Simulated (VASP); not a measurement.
# Ni2O3 (Pn-3m) in VASP: notebook

Runs on Ni2O3. Level: PBE. Tasks: single point.

Program: VASP 6.6.1. These are calculated values, not measurements. Logs are shortened: lines on timing, memory, paths and dates and some standing lists are left out, and cuts for length are marked.

### 1 The cell of the first run

It takes space group Pn-3m (No. 224, cubic). The conventional cell has a = 4.639 Å, b = 4.639 Å, c = 4.639 Å, α = 90.00°, β = 90.00°, γ = 90.00°. Ni (site symmetry -3m) has 6 O at 2.01 Å within 2.7 Å. Within 2.7 Å of O (site symmetry -42m) lie 4 Ni at 2.01 Å and 4 O at 2.32 Å.

### 2 Single point, PBE

File INCAR:

```
SYSTEM = Ni2O3
PREC = Accurate
ENCUT = 520
EDIFF = 1E-6
ISMEAR = -1
SIGMA = 0.06122561905347299
LREAL = .False.
LASPH = .True.
NELM = 100
ALGO = Normal
ISIF = 2
LWAVE = .False.
LCHARG = .False.
GGA = PE
NBANDS = 49
```

File KPOINTS:

```
regular mesh
0
Gamma
  8 8 8
  0 0 0
```

File POSCAR:

```
Ni2O3
1.0
    4.6389985405      0.0000000000      0.0000000000
    0.0000000000      4.6389985405      0.0000000000
    0.0000000000      0.0000000000      4.6389985405
Ni O
4 6
Direct
    0.2500000000      0.2500000000      0.2500000000
    0.7500000000      0.7500000000      0.2500000000
    0.7500000000      0.2500000000      0.7500000000
    0.2500000000      0.7500000000      0.7500000000
    0.5000000000      0.0000000000      0.0000000000
    0.0000000000      0.5000000000      0.0000000000
    0.0000000000      0.0000000000      0.5000000000
    0.5000000000      0.5000000000      0.0000000000
    0.5000000000      0.0000000000      0.5000000000
    0.0000000000      0.5000000000      0.5000000000
```

Potentials or basis: VASP PAW PBE potentials, release 64 (Ni, O).

Started as:

```
$ cat potpaw_PBE.64/Ni/POTCAR potpaw_PBE.64/O/POTCAR > POTCAR
$ mpirun -np 1 vasp_std > vasp.out
```

OUTCAR:

```text
SYSTEM = Ni2O3
   PREC = Accurate
   ENCUT = 520
   EDIFF = 1E-6
   ISMEAR = -1
   LREAL = .False.
   LASPH = .True.
   NELM = 100
   ISIF = 2
   GGA = PE

 ion  position               nearest neighbor table
   1  0.250  0.250  0.250-   5 2.01   6 2.01   7 2.01   8 2.01   9 2.01  10 2.01
   2  0.750  0.750  0.250-   5 2.01   6 2.01   7 2.01   8 2.01   9 2.01  10 2.01
   3  0.750  0.250  0.750-   5 2.01   6 2.01   7 2.01   8 2.01   9 2.01  10 2.01
   4  0.250  0.750  0.750-   5 2.01   6 2.01   7 2.01   8 2.01   9 2.01  10 2.01
   5  0.500  0.000  0.000-   1 2.01   2 2.01   3 2.01   4 2.01
   6  0.000  0.500  0.000-   1 2.01   2 2.01   3 2.01   4 2.01
   7  0.000  0.000  0.500-   1 2.01   2 2.01   3 2.01   4 2.01
   8  0.500  0.500  0.000-   1 2.01   2 2.01   3 2.01   4 2.01
   9  0.500  0.000  0.500-   1 2.01   2 2.01   3 2.01   4 2.01
  10  0.000  0.500  0.500-   1 2.01   2 2.01   3 2.01   4 2.01

  LATTYP: Found a simple cubic cell.
 ALAT       =     4.6389985405

  Lattice vectors:

 A1 = (   4.6389985405,   0.0000000000,   0.0000000000)
 A2 = (   0.0000000000,   4.6389985405,   0.0000000000)
 A3 = (   0.0000000000,   0.0000000000,   4.6389985405)

Analysis of symmetry for initial positions (statically):
=====================================================================
 Subroutine PRICEL returns:
 Original cell was already a primitive cell.

 Routine SETGRP: Setting up the symmetry group for a
 simple cubic supercell.

 Subroutine GETGRP returns: Found 48 space group operations
 (whereof 24 operations were pure point group operations)
 out of a pool of 48 trial point group operations.

The static configuration has the point symmetry T_d .
 The point group associated with its full space group is O_h .

Analysis of symmetry for dynamics (positions and initial velocities):
=====================================================================
 Subroutine PRICEL returns:
 Original cell was already a primitive cell.

 Routine SETGRP: Setting up the symmetry group for a
 simple cubic supercell.

 Subroutine GETGRP returns: Found 48 space group operations
 (whereof 24 operations were pure point group operations)
 out of a pool of 48 trial point group operations.

The dynamic configuration has the point symmetry T_d .
 The point group associated with its full space group is O_h .

 Subroutine INISYM returns: Found 48 space group operations
 (whereof 24 operations are pure point group operations),
 and found     1 'primitive' translations

----------------------------------------------------------------------------------------

                                     Primitive cell

  volume of cell :      99.8327

  direct lattice vectors                    reciprocal lattice vectors
     4.638998541  0.000000000  0.000000000     0.215563767  0.000000000  0.000000000
     0.000000000  4.638998541  0.000000000     0.000000000  0.215563767  0.000000000
     0.000000000  0.000000000  4.638998541     0.000000000  0.000000000  0.215563767

  length of vectors
     4.638998541  4.638998541  4.638998541     0.215563767  0.215563767  0.215563767

  position of ions in fractional coordinates (direct lattice)
     0.250000000  0.250000000  0.250000000
     0.750000000  0.750000000  0.250000000
     0.750000000  0.250000000  0.750000000
     0.250000000  0.750000000  0.750000000
     0.500000000  0.000000000  0.000000000
     0.000000000  0.500000000  0.000000000
     0.000000000  0.000000000  0.500000000
     0.500000000  0.500000000  0.000000000
     0.500000000  0.000000000  0.500000000
     0.000000000  0.500000000  0.500000000

  ion indices of the primitive-cell ions
   primitive index   ion index
                 1           1
                 2           2
                 3           3
                 4           4
                 5           5
                 6           6
                 7           7
                 8           8
                 9           9
                10          10

----------------------------------------------------------------------------------------

 KPOINTS: regular mesh

Automatic generation of k-mesh.
 Grid dimensions read from file:
 generate k-points for:    8    8    8

 Generating k-lattice:

  Cartesian coordinates                     Fractional coordinates (reciprocal lattice)
     0.026945471  0.000000000  0.000000000     0.125000000  0.000000000  0.000000000
     0.000000000  0.026945471  0.000000000     0.000000000  0.125000000  0.000000000
     0.000000000  0.000000000  0.026945471     0.000000000  0.000000000  0.125000000

  Length of vectors
     0.026945471  0.026945471  0.026945471

  Shift w.r.t. Gamma in fractional coordinates (k-lattice)
     0.000000000  0.000000000  0.000000000

 Subroutine IBZKPT returns following result:
 ===========================================

 Found     35 irreducible k-points:

 Following reciprocal coordinates:
            Coordinates               Weight
  0.000000  0.000000  0.000000      1.000000
  0.125000  0.000000  0.000000      6.000000
  0.250000  0.000000  0.000000      6.000000
  0.375000  0.000000  0.000000      6.000000
  0.500000  0.000000  0.000000      3.000000
  0.125000  0.125000  0.000000     12.000000
[... 16 lines left out ...]
  0.375000  0.375000  0.125000     24.000000
  0.500000  0.375000  0.125000     24.000000
 [... further k-points ...]
   k-points           NKPTS =     35   k-points in BZ     NKDIM =     35   number of bands    NBANDS=     49
   number of dos      NEDOS =    301   number of ions     NIONS =     10
   total plane-waves  NPLWV =  46656
   dimension x,y,z NGX =    36 NGY =   36 NGZ =   36
   dimension x,y,z NGXF=    72 NGYF=   72 NGZF=   72
   ions per type =               4   6
   NGX,Y,Z   is equivalent  to a cutoff of  12.90, 12.90, 12.90 a.u.
   NGXF,Y,Z  is equivalent  to a cutoff of  25.80, 25.80, 25.80 a.u.
 SYSTEM =  Ni2O3
   PREC   = accura    normal or accurate (medium, high low for compatibility)
   ISTART =      0    job   : 0-new  1-cont  2-samecut
   ICHARG =      2    charge: 1-file 2-atom 10-const
   ISPIN  =      1    spin polarized calculation?
   LNONCOLLINEAR =      F non collinear calculations
   LSORBIT =      F    spin-orbit coupling
   LASPH  =      T    aspherical Exc in radial PAW
   ENCUT  =  520.0 eV  38.22 Ry    6.18 a.u.   8.63  8.63  8.63*2*pi/ulx,y,z
   NELM   =    100;   NELMIN=  2; NELMDL= -5     # of ELM steps
   EDIFF  = 0.1E-05   stopping-criterion for ELM
   LREAL  =      F    real-space projection
[... 7 lines left out ...]
   TEBEG  =    0.0;   TEEND  =   0.0 temperature during run
   PSTRESS=    0.0 pullay stress
   NELECT =      76.0000    total number of electrons
   NUPDOWN=      -1.0000    fix difference up-down
   EMIN   =  10.00;   EMAX   =-10.00  energy-range for DOS
   EFERMI =   0.00;   METHOD = LEGACY
   ISMEAR =    -1;   SIGMA  =   0.06  broadening in eV -4-tet -1-fermi 0-gaus
   EFERMI_NEDOS =   21; number of points for ismear=-14 and -15
   IALGO  =     38    algorithm
   IMIX   =      4    mixing-type and parameters
     AMIX     =   0.40;   BMIX     =  1.00
     AMIX_MAG =   1.60;   BMIX_MAG =  1.00
  volume/ion in A,a.u.               =       9.98        67.37
  Fermi-wavevector in a.u.,A,eV,Ry     =   1.494818  2.824797 30.401977  2.234482
  Thomas-Fermi vector in A             =   2.607043
   LORBIT       =      0    0 simple, 1 ext, 2 COOP (PROOUT), +10 PAW based schemes
   GGA     = PE    functional components
   LHFCALC =     F    Hartree Fock is set to
   AEXX    =    0.0000 exact exchange contribution
   IVDW    =     0    specifies the selected vdW correction
   LEPSILON=     F    determine dielectric tensor
   LRPA    =     F    only Hartree local field effects (RPA)
 non-spin polarized calculation
  energy-cutoff  :      520.00
  volume of cell :       99.83
 maximum number of plane-waves:      2730
 NGX is ok and might be reduce to    36

 number of electron      76.0000136 magnetization

 Free energy of the ion-electron system (eV)
  ---------------------------------------------------
  ext. energy  EPLUGINS =         0.00000000
  ---------------------------------------------------
  free energy    TOTEN  =       -56.89019188 eV

  energy without entropy =      -56.81169784  energy(sigma->0) =      -56.85094486

 E-fermi :   5.3243     XC(G=0): -11.6023

 val. band max:        5.3208187433   @ k =   0.2500   0.2500   0.0000
 cond. band min:       5.3390500283   @ k =   0.2500   0.2500   0.2500
 fundamental gap:      0.0182312850
 Fermi energy:         5.3242682568

 k-point     1 :       0.0000    0.0000    0.0000
  band No.  band energies     occupation
      1     -14.9957      2.00000
      2     -13.6396      2.00000
      3     -13.6396      2.00000
      4     -12.4126      2.00000
      5     -12.4126      2.00000
      6     -11.6199      2.00000
[... 41 lines left out ...]
     48      15.3918      0.00000
     49      15.3918      0.00000

 k-point     2 :       0.1250    0.0000    0.0000
  band No.  band energies     occupation
      1     -14.9468      2.00000
      2     -13.6901      2.00000
      3     -13.5999      2.00000
      4     -12.4683      2.00000
      5     -12.3941      2.00000
      6     -11.6742      2.00000
[... 41 lines left out ...]
     48      15.4118      0.00000
     49      15.4118      0.00000

 k-point     3 :       0.2500    0.0000    0.0000
  band No.  band energies     occupation
      1     -14.8058      2.00000
      2     -13.8370      2.00000
      3     -13.4851      2.00000
      4     -12.6229      2.00000
      5     -12.3400      2.00000
      6     -11.8098      2.00000
[... 41 lines left out ...]
     48      15.4734      0.00000
     49      15.4734      0.00000

 k-point     4 :       0.3750    0.0000    0.0000
  band No.  band energies     occupation
      1     -14.5897      2.00000
      2     -14.0618      2.00000
      3     -13.3058      2.00000
      4     -12.8415      2.00000
      5     -12.2506      2.00000
      6     -11.9744      2.00000
[... 977 lines left out ...]
     48      14.3161      0.00000
     49      15.2544      0.00000

 k-point    23 :       0.3750    0.3750    0.1250
  band No.  band energies     occupation
      1     -14.2015      2.00000
      2     -13.8889      2.00000
      3     -13.3939      2.00000
      4     -13.0385      2.00000
      5     -12.4906      2.00000
      6     -12.3453      2.00000
[... 41 lines left out ...]
     48      14.1117      0.00000
     49      15.0772      0.00000

 k-point    24 :       0.5000    0.3750    0.1250
  band No.  band energies     occupation
      1     -14.0105      2.00000
      2     -14.0075      2.00000
      3     -13.2906      2.00000
      4     -13.1943      2.00000
      5     -12.4530      2.00000
      6     -12.4492      2.00000
[... 41 lines left out ...]
     48      13.8777      0.00000
     49      15.0127      0.00000

 [... further k-points ...]

------------------------ aborting loop because EDIFF is reached ----------------------------------------

  FORCE on cell =-STRESS in cart. coord.  units (eV):
  Direction    XX          YY          ZZ          XY          YZ          ZX
  --------------------------------------------------------------------------------------
  -------------------------------------------------------------------------------------
  Total       -4.3170235     -4.3170235     -4.3170235     -0.0000000      0.0000000      0.0000000
  in kB      -69.2822987    -69.2822987    -69.2822987     -0.0000000      0.0000000      0.0000000
  external PRESSURE =     -69.2822987 kB  Pullay stress =       0.0000000 kB

 VOLUME and BASIS-vectors are now :
 -----------------------------------------------------------------------------
  energy-cutoff  :      520.00
  volume of cell :       99.83
      direct lattice vectors                 reciprocal lattice vectors
     4.638998541  0.000000000  0.000000000     0.215563767  0.000000000  0.000000000
     0.000000000  4.638998541  0.000000000     0.000000000  0.215563767  0.000000000
     0.000000000  0.000000000  4.638998541     0.000000000  0.000000000  0.215563767

 POSITION                                       TOTAL-FORCE (eV/Angst)
 -----------------------------------------------------------------------------------
      1.15975      1.15975      1.15975        -0.000000     -0.000000      0.000000
      3.47925      3.47925      1.15975         0.000000      0.000000     -0.000000
      3.47925      1.15975      3.47925         0.000000      0.000000     -0.000000
      1.15975      3.47925      3.47925         0.000000     -0.000000      0.000000
      2.31950      0.00000      0.00000        -0.000000     -0.000000     -0.000000
      0.00000      2.31950      0.00000         0.000000      0.000000     -0.000000
      0.00000      0.00000      2.31950         0.000000      0.000000     -0.000000
      2.31950      2.31950      0.00000        -0.000000      0.000000     -0.000000
      2.31950      0.00000      2.31950        -0.000000     -0.000000     -0.000000
      0.00000      2.31950      2.31950        -0.000000     -0.000000     -0.000000
 -----------------------------------------------------------------------------------
    total drift:                               -0.000000      0.000000      0.000000

  FREE ENERGIE OF THE ION-ELECTRON SYSTEM (eV)
  ---------------------------------------------------
  free  energy   TOTEN  =       -56.8901918824 eV

  energy  without entropy=      -56.8116978435  energy(sigma->0) =      -56.85094486
```

Run time: 3.8 min. Hardware: 1 thread of Intel Xeon 8481C, shared host; peak memory 0.27 GiB.

Results:

```yaml
Free_energy: -56.8902 eV
Pressure: -6.9 GPa
Band_gap_on_the_k_mesh: zero (bands 38 and 39 overlap by 0.75 eV)
```

Caveat: the cell stands under tension; the run has no spin polarisation; semilocal functionals often make such compounds metallic where correlation or magnetic order opens a gap, which also shifts bond lengths. With open d or f shells a metallic result of PBE can be an artefact of self-interaction; +U or a hybrid may open a gap.

### 3 Single point, PBE

This run uses another cell than the first one, of 10.18 Å³/atom.

File INCAR:

```
PREC = Accurate
ENCUT = 520
EDIFF = 1E-7
ISMEAR = -1
SIGMA = 0.06122561905347299
LREAL = F
LASPH = T
NELM = 80
ALGO = Normal
ISIF = 2
LWAVE = F
LCHARG = F
GGA = PE
NBANDS = 49
```

File KPOINTS:

```
regular mesh
0
Gamma
  8 8 8
```

Changes to POSCAR since step 2:

```diff
@@ -2,5 +2,5 @@
 1.0
-    4.6389985405      0.0000000000      0.0000000000
-    0.0000000000      4.6389985405      0.0000000000
-    0.0000000000      0.0000000000      4.6389985405
+    4.6685470986      0.0000000000      0.0000000000
+    0.0000000000      4.6685470986      0.0000000000
+    0.0000000000      0.0000000000      4.6685470986
 Ni O
```

Potentials or basis: VASP PAW PBE potentials, release 64 (Ni, O).

Started as:

```
$ cat potpaw_PBE.64/Ni/POTCAR potpaw_PBE.64/O/POTCAR > POTCAR
$ mpirun -np 1 vasp_std > vasp.out
```

It took 3.8 min on 1 thread of Intel Xeon 8481C, shared host; peak memory 0.28 GiB.

It converged, with:

```
Free energy            : -56.7914 eV
Pressure               : -10.0 GPa
Band gap on the k mesh : zero (bands 38 and 39 overlap by 0.75 eV)
```

Levels at points of the mesh, in eV from the Fermi level:
| k point | band 36 | band 37 | band 38 | band 39 | band 40 | band 41 |
| --- | --- | --- | --- | --- | --- | --- |
| (0.00, 0.00, 0.00) | -0.69 | -0.69 | -0.69 | 1.07 | 1.07 | 1.07 |
| (0.50, 0.00, 0.00) | -0.90 | -0.43 | -0.43 | 0.33 | 0.33 | 0.74 |
| (0.50, 0.50, 0.00) | -1.05 | -0.06 | -0.06 | 0.05 | 0.05 | 0.60 |
| (0.50, 0.50, 0.50) | -1.08 | -0.65 | -0.65 | -0.65 | 0.91 | 0.91 |

Caveat: the cell stands under tension; the run has no spin polarisation; semilocal functionals often make such compounds metallic where correlation or magnetic order opens a gap, which also shifts bond lengths. With open d or f shells a metallic result of PBE can be an artefact of self-interaction; +U or a hybrid may open a gap.
